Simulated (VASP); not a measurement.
# Si2BiTe5 (R-3m) in VASP: relaxation of cell and atoms with PBE

Aim: the relaxation of cell and atoms of Si2BiTe5 with PBE.

Everything below comes from runs of VASP 6.6.1. Logs are shortened: lines on timing, memory, paths and dates and some standing lists are left out, and cuts for length are marked.

**1. The cell of the first run**

The structure is trigonal, space group R-3m (No. 166). Conventional cell: a = 6.737 Å, b = 6.737 Å, c = 20.946 Å, α = 90.00°, β = 90.00°, γ = 120.00°. Within 3.2 Å of Si (site symmetry 3m) lie 4 Te at 2.28 to 3.12 Å. Within 3.5 Å of Bi (site symmetry -3m) lie 8 Te at 2.67 to 3.37 Å. Te (site symmetry 2/m) has 2 Si at 2.28 Å within 3.0 Å. Te (site symmetry 3m) has 1 Bi at 2.67 Å and 1 Si at 3.12 Å within 3.5 Å.

The cell was generated, and may not be a known phase.

**2. Relaxation of cell and atoms, PBE**

INCAR reads:

```
SYSTEM = Si2BiTe5
ALGO = Normal
EDIFF = 1E-7
EDIFFG = -0.08
ENCUT = 500
GGA = PE
GGA_COMPAT = .False.
IBRION = 2
ISIF = 3
ISMEAR = 0
LASPH = .True.
LCHARG = .False.
LREAL = .False.
LWAVE = .False.
NELM = 120
NELMIN = 4
NSW = 36
PREC = Accurate
SIGMA = 0.2
```

KPOINTS reads:

```
k-points
0
Gamma
  3 3 3
  0 0 0
```

POSCAR reads:

```
Si2BiTe5
1.0
    3.3687384700      1.9449420600      6.9820880100
   -3.3687384700      1.9449420600      6.9820880100
    0.0000000000     -3.8898841200      6.9820880100
Si Bi Te
2 1 5
Direct
    0.7233964400      0.7233964400      0.7233964400
    0.2766035600      0.2766035600      0.2766035600
    0.0000000000      0.0000000000      0.0000000000
    0.5000000000      0.5000000000      0.0000000000
    0.0000000000      0.5000000000      0.5000000000
    0.5000000000      0.0000000000      0.5000000000
    0.8723222000      0.8723222000      0.8723222000
    0.1276778000      0.1276778000      0.1276778000
```

Potentials or basis: VASP PAW PBE potentials, release 64 (Si, Bi_d, Te).

The run is started by

```bash
$ cat potpaw_PBE.64/Si/POTCAR potpaw_PBE.64/Bi_d/POTCAR potpaw_PBE.64/Te/POTCAR > POTCAR
$ mpirun -np 1 vasp_std > vasp.out
```

OUTCAR:

```text
SYSTEM = Si2BiTe5
   EDIFF = 1E-7
   EDIFFG = -0.08
   ENCUT = 500
   GGA = PE
   IBRION = 2
   ISIF = 3
   ISMEAR = 0
   LASPH = .True.
   LREAL = .False.
   NELM = 120
   NELMIN = 4
   NSW = 36
   PREC = Accurate

 ion  position               nearest neighbor table
   1  0.723  0.723  0.723-   4 2.28   5 2.28   6 2.28   7 3.12
   2  0.277  0.277  0.277-   4 2.28   5 2.28   6 2.28   8 3.12
   3  0.000  0.000  0.000-   7 2.67   8 2.67   5 3.37   6 3.37   5 3.37   6 3.37   4 3.37   4 3.37

   4  0.500  0.500  0.000-   1 2.28   2 2.28   5 3.37   6 3.37   6 3.37   5 3.37   3 3.37   3 3.37

   5  0.000  0.500  0.500-   1 2.28   2 2.28   3 3.37   4 3.37   3 3.37   4 3.37   6 3.37   6 3.37

   6  0.500  0.000  0.500-   1 2.28   2 2.28   3 3.37   4 3.37   4 3.37   3 3.37   5 3.37   5 3.37

   7  0.872  0.872  0.872-   3 2.67   1 3.12
   8  0.128  0.128  0.128-   3 2.67   2 3.12

  LATTYP: Found a trigonal (rhomboedric) cell.
 ALAT       =     7.9925434922
 COS(alpha) =     0.6447005210

  Lattice vectors:

 A1 = (   3.3687384700,   1.9449420600,   6.9820880100)
 A2 = (  -3.3687384700,   1.9449420600,   6.9820880100)
 A3 = (   0.0000000000,  -3.8898841200,   6.9820880100)

Analysis of symmetry for initial positions (statically):
=====================================================================
 Subroutine PRICEL returns:
 Original cell was already a primitive cell.

 Routine SETGRP: Setting up the symmetry group for a
 trigonal (rhombohedral) supercell.

 Subroutine GETGRP returns: Found 12 space group operations
 (whereof 12 operations were pure point group operations)
 out of a pool of 12 trial point group operations.

The static configuration has the point symmetry D_3d.

Analysis of symmetry for dynamics (positions and initial velocities):
=====================================================================
 Subroutine PRICEL returns:
 Original cell was already a primitive cell.

 Routine SETGRP: Setting up the symmetry group for a
 trigonal (rhombohedral) supercell.

 Subroutine GETGRP returns: Found 12 space group operations
 (whereof 12 operations were pure point group operations)
 out of a pool of 12 trial point group operations.

The dynamic configuration has the point symmetry D_3d.

 Subroutine INISYM returns: Found 12 space group operations
 (whereof 12 operations are pure point group operations),
 and found     1 'primitive' translations

----------------------------------------------------------------------------------------

                                     Primitive cell

  volume of cell :     274.4799

  direct lattice vectors                    reciprocal lattice vectors
     3.368738470  1.944942060  6.982088010     0.148423514  0.085692356  0.047741210
    -3.368738470  1.944942060  6.982088010    -0.148423514  0.085692356  0.047741210
     0.000000000 -3.889884120  6.982088010     0.000000000 -0.171384711  0.047741210

  length of vectors
     7.992543492  7.992543492  7.992543490     0.177909928  0.177909928  0.177909928

  position of ions in fractional coordinates (direct lattice)
     0.723396440  0.723396440  0.723396440
     0.276603560  0.276603560  0.276603560
     0.000000000  0.000000000  0.000000000
     0.500000000  0.500000000  0.000000000
     1.000000000  0.500000000  0.500000000
     0.500000000  1.000000000  0.500000000
     0.872322200  0.872322200  0.872322200
     0.127677800  0.127677800  0.127677800

  ion indices of the primitive-cell ions
   primitive index   ion index
                 1           1
                 2           2
                 3           3
                 4           4
                 5           5
                 6           6
                 7           7
                 8           8

----------------------------------------------------------------------------------------

 KPOINTS: k-points

Automatic generation of k-mesh.
 Grid dimensions read from file:
 generate k-points for:    3    3    3

 Generating k-lattice:

  Cartesian coordinates                     Fractional coordinates (reciprocal lattice)
     0.049474505  0.028564119  0.015913737     0.333333333  0.000000000  0.000000000
    -0.049474505  0.028564119  0.015913737     0.000000000  0.333333333  0.000000000
     0.000000000 -0.057128237  0.015913737     0.000000000  0.000000000  0.333333333

  Length of vectors
     0.059303309  0.059303309  0.059303309

  Shift w.r.t. Gamma in fractional coordinates (k-lattice)
     0.000000000  0.000000000  0.000000000

 Subroutine IBZKPT returns following result:
 ===========================================

 Found      6 irreducible k-points:

 Following reciprocal coordinates:
            Coordinates               Weight
  0.000000  0.000000  0.000000      1.000000
  0.333333  0.000000  0.000000      6.000000
  0.333333  0.333333  0.000000      6.000000
 -0.333333  0.333333  0.000000      6.000000
  0.333333  0.333333  0.333333      2.000000
 -0.333333  0.333333  0.333333      6.000000
   k-points           NKPTS =      6   k-points in BZ     NKDIM =      6   number of bands    NBANDS=     31
   number of dos      NEDOS =    301   number of ions     NIONS =      8
   total plane-waves  NPLWV = 216000
   dimension x,y,z NGX =    60 NGY =   60 NGZ =   60
   dimension x,y,z NGXF=   120 NGYF=  120 NGZF=  120
   ions per type =               2   1   5
   NGX,Y,Z   is equivalent  to a cutoff of  12.48, 12.48, 12.48 a.u.
   NGXF,Y,Z  is equivalent  to a cutoff of  24.96, 24.96, 24.96 a.u.
 SYSTEM =  Si2BiTe5
   PREC   = accura    normal or accurate (medium, high low for compatibility)
   ISTART =      0    job   : 0-new  1-cont  2-samecut
   ICHARG =      2    charge: 1-file 2-atom 10-const
   ISPIN  =      1    spin polarized calculation?
   LNONCOLLINEAR =      F non collinear calculations
   LSORBIT =      F    spin-orbit coupling
   LASPH  =      T    aspherical Exc in radial PAW
   ENCUT  =  500.0 eV  36.75 Ry    6.06 a.u.  14.57 14.57 14.57*2*pi/ulx,y,z
   NELM   =    120;   NELMIN=  4; NELMDL= -5     # of ELM steps
   EDIFF  = 0.1E-06   stopping-criterion for ELM
   LREAL  =      F    real-space projection
   EDIFFG = -.8E-01   stopping-criterion for IOM
   NSW    =     36    number of steps for IOM
   IBRION =      2    ionic relax: 0-MD 1-quasi-New 2-CG
   NFREE  =      1    steps in history (QN), initial steepest desc. (CG)
   ISIF   =      3    stress and relaxation
   ISYM   =      2    0-nonsym 1-usesym 2-fastsym
   POTIM  = 0.5000    time-step for ionic-motion
   TEBEG  =    0.0;   TEEND  =   0.0 temperature during run
   PSTRESS=    0.0 pullay stress
   NELECT =      53.0000    total number of electrons
   NUPDOWN=      -1.0000    fix difference up-down
   EMIN   =  10.00;   EMAX   =-10.00  energy-range for DOS
   EFERMI =   0.00;   METHOD = LEGACY
   ISMEAR =     0;   SIGMA  =   0.20  broadening in eV -4-tet -1-fermi 0-gaus
   EFERMI_NEDOS =   21; number of points for ismear=-14 and -15
   IALGO  =     38    algorithm
   IMIX   =      4    mixing-type and parameters
     AMIX     =   0.40;   BMIX     =  1.00
     AMIX_MAG =   1.60;   BMIX_MAG =  1.00
  volume/ion in A,a.u.               =      34.31       231.54
  Fermi-wavevector in a.u.,A,eV,Ry     =   0.946230  1.788115 12.181987  0.895351
  Thomas-Fermi vector in A             =   2.074207
   LORBIT       =      0    0 simple, 1 ext, 2 COOP (PROOUT), +10 PAW based schemes
   GGA     = PE    functional components
   LHFCALC =     F    Hartree Fock is set to
   AEXX    =    0.0000 exact exchange contribution
   IVDW    =     0    specifies the selected vdW correction
   LEPSILON=     F    determine dielectric tensor
   LRPA    =     F    only Hartree local field effects (RPA)
 conjugate gradient relaxation of ions
 non-spin polarized calculation
 Gauss-broadening in eV      SIGMA  =   0.20
  energy-cutoff  :      500.00
  volume of cell :      274.48
 maximum number of plane-waves:      6977
 NGX is ok and might be reduce to    60

--------------------------------------- Ionic step        1  -------------------------------------------

 number of electron      52.9999999 magnetization

 Free energy of the ion-electron system (eV)
  ---------------------------------------------------
  ext. energy  EPLUGINS =         0.00000000
  ---------------------------------------------------
  free energy    TOTEN  =       -21.80697610 eV

  energy without entropy =      -21.64732375  energy(sigma->0) =      -21.72714993

------------------------ aborting loop because EDIFF is reached ----------------------------------------

  FORCE on cell =-STRESS in cart. coord.  units (eV):
  Direction    XX          YY          ZZ          XY          YZ          ZX
  --------------------------------------------------------------------------------------
  -------------------------------------------------------------------------------------
  Total       27.7320733     27.7320732     18.3576913     -0.0000000      0.0000000      0.0000000
  in kB      161.8759715    161.8759711    107.1563991     -0.0000000      0.0000000      0.0000000
  external PRESSURE =     143.6361139 kB  Pullay stress =       0.0000000 kB
[... 107 lines left out ...]
  FREE ENERGIE OF THE ION-ELECTRON SYSTEM (eV)
  ---------------------------------------------------
  free  energy   TOTEN  =       -26.0294563874 eV

  energy  without entropy=      -25.8614026018  energy(sigma->0) =      -25.94542949

[... ionic steps 4 to 19 ...]

--------------------------------------- Ionic step       20  -------------------------------------------

 number of electron      52.9999999 magnetization

------------------------ aborting loop because EDIFF is reached ----------------------------------------

  FORCE on cell =-STRESS in cart. coord.  units (eV):
  Direction    XX          YY          ZZ          XY          YZ          ZX
  --------------------------------------------------------------------------------------
  -------------------------------------------------------------------------------------
  Total       -0.1339494     -0.1339494     -0.2950144      0.0000000      0.0000000      0.0000000
  in kB       -0.6889104     -0.6889104     -1.5172787      0.0000000      0.0000000      0.0000000
  external PRESSURE =      -0.9650332 kB  Pullay stress =       0.0000000 kB
[... 69 lines left out ...]
  energy  without entropy=      -27.0530359280  energy(sigma->0) =      -27.08852053

--------------------------------------- Ionic step       22  -------------------------------------------

 number of electron      53.0000000 magnetization

 Free energy of the ion-electron system (eV)
  ---------------------------------------------------
  ext. energy  EPLUGINS =         0.00000000
  ---------------------------------------------------
  free energy    TOTEN  =       -27.12567869 eV

  energy without entropy =      -27.05567023  energy(sigma->0) =      -27.09067446

 E-fermi :   3.5374     XC(G=0):  -7.9289

 val. band max:        3.5276980164   @ k =  -0.3333   0.3333   0.3333
 cond. band min:       3.5633629775   @ k =   0.3333   0.0000   0.0000
 fundamental gap:      0.0356649611
 Fermi energy:         3.5373858159

 k-point     1 :       0.0000    0.0000    0.0000
  band No.  band energies     occupation
      1     -19.9681      2.00000
      2     -19.9681      2.00000
      3     -19.9510      2.00000
      4     -19.9319      2.00000
      5     -19.9319      2.00000
      6      -9.5335      2.00000
[... 228 lines left out ...]
  FREE ENERGIE OF THE ION-ELECTRON SYSTEM (eV)
  ---------------------------------------------------
  free  energy   TOTEN  =       -27.1256786857 eV

  energy  without entropy=      -27.0556702274  energy(sigma->0) =      -27.09067446

 reached required accuracy - stopping structural energy minimisation
```

Run time: 29 min. Hardware: 1 thread of Intel Xeon 8259CL, shared host; peak memory 0.56 GiB.

What came out:

```
Free energy                           : -27.1257 eV
Relaxed volume                        : 38.77 Å³/atom
Relaxed cell                          : a = 8.373 Å, b = 8.373 Å, c = 8.373 Å, α = 49.32°, β = 49.32°, γ = 49.32°
Space group after relaxing (to 0.1 Å) : R-3m (No. 166)
Energy gained by relaxing             : 664.8 meV/atom
Ionic steps                           : 22
Pressure after relaxing               : 0.0 GPa
Largest force after relaxing          : 0.042 eV/Å
Band gap on the k mesh                : zero (an odd number of electrons rules out a gap without spin polarisation)
```

Forces in eV/Å, atoms in the order of the input:
```
Si   0.000  0.000 -0.042
Si   0.000  0.000  0.042
Bi   0.000  0.000  0.000
Te   0.000  0.000  0.000
Te   0.000  0.000  0.000
Te   0.000  0.000  0.000
Te   0.000  0.000  0.033
Te   0.000  0.000 -0.033
```

The path:
```
step  energy change (eV)  largest force (eV/Å)  pressure (GPa)  volume (Å³)
   1              0.0000                6.2016           14.36       274.48
   2             -3.4702                0.2201           -3.92       415.36
   3             -4.2225                1.1790           -1.16       358.94
   4             -4.6194                1.1082           -0.74       348.37
   5             -4.8413                1.6017            1.04       331.68
   6             -4.8620                1.5461            0.36       336.42
   7             -5.0753                0.6201            0.28       334.43
   8             -5.0801                0.4007            0.33       334.11
   9             -5.2020                0.1082           -0.63       337.09
  10             -5.2094                0.0994           -0.89       338.05
  11             -5.2515                0.1920           -0.24       328.32
  12             -5.2564                0.2327            0.09       324.08
  13             -5.2674                0.2504            0.03       322.87
  14             -5.2887                0.2846           -0.11       319.17
  15             -5.2845                0.3041           -0.22       311.42
  16             -5.2936                0.2936           -0.18       316.03
  17             -5.3011                0.1816           -0.06       314.28
  18             -5.3060                0.2649            0.17       311.17
  19             -5.3102                0.2256            0.10       311.26
  20             -5.3168                0.1067           -0.10       311.52
  21             -5.3170                0.0870           -0.14       311.59
  22             -5.3187                0.0420           -0.01       310.14
```

Final structure:
```cif
data_structure
_symmetry_space_group_name_H-M 'P 1'
_symmetry_Int_Tables_number 1
_cell_length_a 8.3728
_cell_length_b 8.3728
_cell_length_c 8.3728
_cell_angle_alpha 49.316
_cell_angle_beta 49.316
_cell_angle_gamma 49.316
_cell_volume 310.14
loop_
_atom_site_label
_atom_site_type_symbol
_atom_site_fract_x
_atom_site_fract_y
_atom_site_fract_z
_atom_site_occupancy
Si1 Si 0.75109 0.75109 0.75109 1
Si2 Si 0.24891 0.24891 0.24891 1
Bi1 Bi 0.00000 0.00000 0.00000 1
Te1 Te 0.50000 0.50000 0.00000 1
Te2 Te 0.00000 0.50000 0.50000 1
Te3 Te 0.50000 0.00000 0.50000 1
Te4 Te 0.86220 0.86220 0.86220 1
Te5 Te 0.13780 0.13780 0.13780 1
```

Levels at points of the mesh, in eV from the Fermi level:
```
           k point  band 22  band 23  band 24  band 25  band 26  band 27  band 28  band 29  band 30  band 31
(0.00, 0.00, 0.00)    -1.68    -0.53    -0.45    -0.45     0.14     0.33     0.33     1.62     1.62     2.69
```

Caveat: the k points lie up to 0.36 Å⁻¹ apart in the final cell, too coarse for converged energies and pressures of a metal; spin-orbit coupling is left out, which moves the levels of the heavy elements; an odd number of electrons without spin polarisation forces a metal; a magnetic or distorted state may lie lower; the relaxation stopped at a loose force limit of 0.08 eV/Å, so its end isn't a converged minimum.

The gap in the log of VASP goes by the Fermi energy; the results here count the filled bands.